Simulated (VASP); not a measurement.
# SiMo3 (Pm-3m) in VASP: a series of runs

The runs below take SiMo3 through single point, with PBE.

All numbers are computed with VASP 6.6.1; they aren't measurements. Logs are shortened: lines on timing, memory, paths and dates and some standing lists are left out, and cuts for length are marked.

### Step 1. The cell of the first run

It takes space group Pm-3m (No. 221, cubic). Conventional cell: a = 3.916 Å, b = 3.916 Å, c = 3.916 Å, α = 90.00°, β = 90.00°, γ = 90.00°. Si (site symmetry m-3m) has 12 Mo at 2.77 Å within 3.6 Å. Within 3.6 Å of Mo (site symmetry 4/mmm) lie 4 Si at 2.77 Å and 8 Mo at 2.77 Å.

The cell was built from a structure type or drawn by symmetry, and may not be a known phase.

### Step 2. Single point, PBE

INCAR reads:

```
PREC = Accurate
ENCUT = 500
EDIFF = 1E-6
ISMEAR = 0
SIGMA = 0.2
LREAL = False
LASPH = True
NELM = 120
ALGO = Normal
ISIF = 2
LWAVE = False
LCHARG = True
GGA = PE
LELF = True
LVHAR = True
NBANDS = 31
GGA_COMPAT = False
```

KPOINTS reads:

```
regular mesh
0
Gamma
  5 5 5
```

POSCAR reads:

```
SiMo3
1.0
    3.9162211597      0.0000000000      0.0000000000
    0.0000000000      3.9162211597      0.0000000000
    0.0000000000      0.0000000000      3.9162211597
Si Mo
1 3
Direct
    0.5000000000      0.5000000000      0.5000000000
    0.5000000000      0.0000000000      0.0000000000
    0.0000000000      0.5000000000      0.0000000000
    0.0000000000      0.0000000000      0.5000000000
```

Potentials or basis: VASP PAW PBE potentials, release 64 (Si, Mo_sv).

Run with:

```bash
> cat potpaw_PBE.64/Si/POTCAR potpaw_PBE.64/Mo_sv/POTCAR > POTCAR
> mpirun -np 1 vasp_std > vasp.out
```

OUTCAR:

```text
PREC = Accurate
   ENCUT = 500
   EDIFF = 1E-6
   ISMEAR = 0
   LREAL = False
   LASPH = True
   NELM = 120
   ISIF = 2
   GGA = PE

 ion  position               nearest neighbor table
   1  0.500  0.500  0.500-   2 2.77   3 2.77   4 2.77   2 2.77   3 2.77   2 2.77   4 2.77   2 2.77
                             3 2.77   4 2.77   3 2.77   4 2.77
   2  0.500  0.000  0.000-   1 2.77   3 2.77   4 2.77   1 2.77   4 2.77   1 2.77   3 2.77   1 2.77
                             3 2.77   4 2.77   4 2.77   3 2.77
   3  0.000  0.500  0.000-   1 2.77   2 2.77   4 2.77   1 2.77   4 2.77   2 2.77   4 2.77   4 2.77
                             1 2.77   2 2.77   1 2.77   2 2.77
   4  0.000  0.000  0.500-   1 2.77   2 2.77   3 2.77   2 2.77   3 2.77   1 2.77   3 2.77   3 2.77
                             1 2.77   2 2.77   2 2.77   1 2.77

  LATTYP: Found a simple cubic cell.
 ALAT       =     3.9162211597

  Lattice vectors:

 A1 = (   3.9162211597,   0.0000000000,   0.0000000000)
 A2 = (   0.0000000000,   3.9162211597,   0.0000000000)
 A3 = (   0.0000000000,   0.0000000000,   3.9162211597)

Analysis of symmetry for initial positions (statically):
=====================================================================
 Subroutine PRICEL returns:
 Original cell was already a primitive cell.

 Routine SETGRP: Setting up the symmetry group for a
 simple cubic supercell.

 Subroutine GETGRP returns: Found 48 space group operations
 (whereof 48 operations were pure point group operations)
 out of a pool of 48 trial point group operations.

The static configuration has the point symmetry O_h .

Analysis of symmetry for dynamics (positions and initial velocities):
=====================================================================
 Subroutine PRICEL returns:
 Original cell was already a primitive cell.

 Routine SETGRP: Setting up the symmetry group for a
 simple cubic supercell.

 Subroutine GETGRP returns: Found 48 space group operations
 (whereof 48 operations were pure point group operations)
 out of a pool of 48 trial point group operations.

The dynamic configuration has the point symmetry O_h .

 Subroutine INISYM returns: Found 48 space group operations
 (whereof 48 operations are pure point group operations),
 and found     1 'primitive' translations

----------------------------------------------------------------------------------------

                                     Primitive cell

  volume of cell :      60.0623

  direct lattice vectors                    reciprocal lattice vectors
     3.916221160  0.000000000  0.000000000     0.255348194  0.000000000  0.000000000
     0.000000000  3.916221160  0.000000000     0.000000000  0.255348194  0.000000000
     0.000000000  0.000000000  3.916221160     0.000000000  0.000000000  0.255348194

  length of vectors
     3.916221160  3.916221160  3.916221160     0.255348194  0.255348194  0.255348194

  position of ions in fractional coordinates (direct lattice)
     0.500000000  0.500000000  0.500000000
     0.500000000  0.000000000  0.000000000
     0.000000000  0.500000000  0.000000000
     0.000000000  0.000000000  0.500000000

  ion indices of the primitive-cell ions
   primitive index   ion index
                 1           1
                 2           2
                 3           3
                 4           4

----------------------------------------------------------------------------------------

 KPOINTS: regular mesh

Automatic generation of k-mesh.
 Grid dimensions read from file:
 generate k-points for:    5    5    5

 Generating k-lattice:

  Cartesian coordinates                     Fractional coordinates (reciprocal lattice)
     0.051069639  0.000000000  0.000000000     0.200000000  0.000000000  0.000000000
     0.000000000  0.051069639  0.000000000     0.000000000  0.200000000  0.000000000
     0.000000000  0.000000000  0.051069639     0.000000000  0.000000000  0.200000000

  Length of vectors
     0.051069639  0.051069639  0.051069639

  Shift w.r.t. Gamma in fractional coordinates (k-lattice)
     0.000000000  0.000000000  0.000000000

 Subroutine IBZKPT returns following result:
 ===========================================

 Found     10 irreducible k-points:

 Following reciprocal coordinates:
            Coordinates               Weight
  0.000000  0.000000  0.000000      1.000000
  0.200000  0.000000  0.000000      6.000000
  0.400000  0.000000  0.000000      6.000000
  0.200000  0.200000  0.000000     12.000000
  0.400000  0.200000  0.000000     24.000000
  0.400000  0.400000  0.000000     12.000000
  0.200000  0.200000  0.200000      8.000000
  0.400000  0.200000  0.200000     24.000000
  0.400000  0.400000  0.200000     24.000000
  0.400000  0.400000  0.400000      8.000000
   k-points           NKPTS =     10   k-points in BZ     NKDIM =     10   number of bands    NBANDS=     31
   number of dos      NEDOS =    301   number of ions     NIONS =      4
   total plane-waves  NPLWV =  27000
   dimension x,y,z NGX =    30 NGY =   30 NGZ =   30
   dimension x,y,z NGXF=    60 NGYF=   60 NGZF=   60
   ions per type =               1   3
   NGX,Y,Z   is equivalent  to a cutoff of  12.74, 12.74, 12.74 a.u.
   NGXF,Y,Z  is equivalent  to a cutoff of  25.47, 25.47, 25.47 a.u.
 SYSTEM =  unknown system
   PREC   = accura    normal or accurate (medium, high low for compatibility)
   ISTART =      0    job   : 0-new  1-cont  2-samecut
   ICHARG =      2    charge: 1-file 2-atom 10-const
   ISPIN  =      1    spin polarized calculation?
   LNONCOLLINEAR =      F non collinear calculations
   LSORBIT =      F    spin-orbit coupling
   LASPH  =      T    aspherical Exc in radial PAW
   ENCUT  =  500.0 eV  36.75 Ry    6.06 a.u.   7.14  7.14  7.14*2*pi/ulx,y,z
   NELM   =    120;   NELMIN=  2; NELMDL= -5     # of ELM steps
   EDIFF  = 0.1E-05   stopping-criterion for ELM
   LREAL  =      F    real-space projection
   EDIFFG = 0.1E-04   stopping-criterion for IOM
   NSW    =      0    number of steps for IOM
   IBRION =     -1    ionic relax: 0-MD 1-quasi-New 2-CG
   NFREE  =      0    steps in history (QN), initial steepest desc. (CG)
   ISIF   =      2    stress and relaxation
   ISYM   =      2    0-nonsym 1-usesym 2-fastsym
   POTIM  = 0.5000    time-step for ionic-motion
   TEBEG  =    0.0;   TEEND  =   0.0 temperature during run
   PSTRESS=    0.0 pullay stress
   NELECT =      46.0000    total number of electrons
   NUPDOWN=      -1.0000    fix difference up-down
   EMIN   =  10.00;   EMAX   =-10.00  energy-range for DOS
   EFERMI =   0.00;   METHOD = LEGACY
   ISMEAR =     0;   SIGMA  =   0.20  broadening in eV -4-tet -1-fermi 0-gaus
   EFERMI_NEDOS =   21; number of points for ismear=-14 and -15
   IALGO  =     38    algorithm
   IMIX   =      4    mixing-type and parameters
     AMIX     =   0.40;   BMIX     =  1.00
     AMIX_MAG =   1.60;   BMIX_MAG =  1.00
  volume/ion in A,a.u.               =      15.02       101.33
  Fermi-wavevector in a.u.,A,eV,Ry     =   1.497822  2.830473 30.524276  2.243471
  Thomas-Fermi vector in A             =   2.609660
   LORBIT       =      0    0 simple, 1 ext, 2 COOP (PROOUT), +10 PAW based schemes
   GGA     = PE    functional components
   LHFCALC =     F    Hartree Fock is set to
   AEXX    =    0.0000 exact exchange contribution
   IVDW    =     0    specifies the selected vdW correction
   LEPSILON=     F    determine dielectric tensor
   LRPA    =     F    only Hartree local field effects (RPA)
 non-spin polarized calculation
 Gauss-broadening in eV      SIGMA  =   0.20
  energy-cutoff  :      500.00
  volume of cell :       60.06
 maximum number of plane-waves:      1536
 NGX is ok and might be reduce to    30
   NGX = 15   NGY = 15   NGZ = 15

 number of electron      45.9999995 magnetization

 Free energy of the ion-electron system (eV)
  ---------------------------------------------------
  ext. energy  EPLUGINS =         0.00000000
  ---------------------------------------------------
  free energy    TOTEN  =       -38.17290448 eV

  energy without entropy =      -38.12089602  energy(sigma->0) =      -38.14690025

 E-fermi :  12.4676     XC(G=0): -12.9653

 val. band max:       12.3691279705   @ k =   0.4000   0.4000   0.0000
 cond. band min:      12.5021994694   @ k =   0.4000   0.2000   0.2000
 fundamental gap:      0.1330714989
 Fermi energy:        12.4675574416

 k-point     1 :       0.0000    0.0000    0.0000
  band No.  band energies     occupation
      1     -48.7834      2.00000
      2     -48.4941      2.00000
      3     -48.4941      2.00000
      4     -23.2817      2.00000
      5     -23.2817      2.00000
      6     -23.2817      2.00000
[... 23 lines left out ...]
     30      16.9140      0.00000
     31      16.9140      0.00000

 k-point     2 :       0.2000    0.0000    0.0000
  band No.  band energies     occupation
      1     -48.7594      2.00000
      2     -48.5185      2.00000
      3     -48.4937      2.00000
      4     -23.2261      2.00000
      5     -23.2261      2.00000
      6     -23.1960      2.00000
[... 23 lines left out ...]
     30      15.9694      0.00000
     31      16.9165      0.00000

 k-point     3 :       0.4000    0.0000    0.0000
  band No.  band energies     occupation
      1     -48.7032      2.00000
      2     -48.5752      2.00000
      3     -48.4932      2.00000
      4     -23.1081      2.00000
      5     -23.1081      2.00000
      6     -22.9683      2.00000
[... 23 lines left out ...]
     30      16.9421      0.00000
     31      16.9421      0.00000

 k-point     4 :       0.2000    0.2000    0.0000
  band No.  band energies     occupation
      1     -48.7371      2.00000
      2     -48.5274      2.00000
      3     -48.5069      2.00000
      4     -23.2604      2.00000
      5     -23.1687      2.00000
      6     -23.0541      2.00000
[... 159 lines left out ...]
     30      16.1658      0.00000
     31      16.6340      0.00000

 k-point     9 :       0.4000    0.4000    0.2000
  band No.  band energies     occupation
      1     -48.6288      2.00000
      2     -48.5803      2.00000
      3     -48.5595      2.00000
      4     -23.3576      2.00000
      5     -23.1815      2.00000
      6     -23.0213      2.00000
[... 23 lines left out ...]
     30      16.3529      0.00000
     31      16.5282      0.00000

 k-point    10 :       0.4000    0.4000    0.4000
  band No.  band energies     occupation
      1     -48.6074      2.00000
      2     -48.5795      2.00000
      3     -48.5795      2.00000
      4     -23.5258      2.00000
      5     -23.1863      2.00000
      6     -23.1789      2.00000
[... 23 lines left out ...]
     30      15.9213      0.00000
     31      15.9213      0.00000

------------------------ aborting loop because EDIFF is reached ----------------------------------------

  FORCE on cell =-STRESS in cart. coord.  units (eV):
  Direction    XX          YY          ZZ          XY          YZ          ZX
  --------------------------------------------------------------------------------------
  -------------------------------------------------------------------------------------
  Total        0.0892913      0.0892913      0.0892913      0.0000000      0.0000000      0.0000000
  in kB        2.3818690      2.3818690      2.3818690      0.0000000      0.0000000      0.0000000
  external PRESSURE =       2.3818690 kB  Pullay stress =       0.0000000 kB

 VOLUME and BASIS-vectors are now :
 -----------------------------------------------------------------------------
  energy-cutoff  :      500.00
  volume of cell :       60.06
      direct lattice vectors                 reciprocal lattice vectors
     3.916221160  0.000000000  0.000000000     0.255348194  0.000000000  0.000000000
     0.000000000  3.916221160  0.000000000     0.000000000  0.255348194  0.000000000
     0.000000000  0.000000000  3.916221160     0.000000000  0.000000000  0.255348194

 POSITION                                       TOTAL-FORCE (eV/Angst)
 -----------------------------------------------------------------------------------
      1.95811      1.95811      1.95811         0.000000      0.000000      0.000000
      1.95811      0.00000      0.00000         0.000000      0.000000      0.000000
      0.00000      1.95811      0.00000         0.000000      0.000000      0.000000
      0.00000      0.00000      1.95811         0.000000      0.000000      0.000000
 -----------------------------------------------------------------------------------
    total drift:                                0.000000     -0.000000      0.000000

  FREE ENERGIE OF THE ION-ELECTRON SYSTEM (eV)
  ---------------------------------------------------
  free  energy   TOTEN  =       -38.1729044830 eV

  energy  without entropy=      -38.1208960153  energy(sigma->0) =      -38.14690025
```

Run time: 23 s. Hardware: 1 thread of Intel Xeon Platinum 8259CL at 2.50GHz (Skylake/Cascade Lake), shared host; peak memory 0.16 GiB.

Results:

* Free energy: -38.1729 eV
* Pressure: 0.2 GPa
* Band gap on the k mesh: zero (bands 23 and 24 overlap by 0.82 eV)

(Part 1 of 2 ends here.)
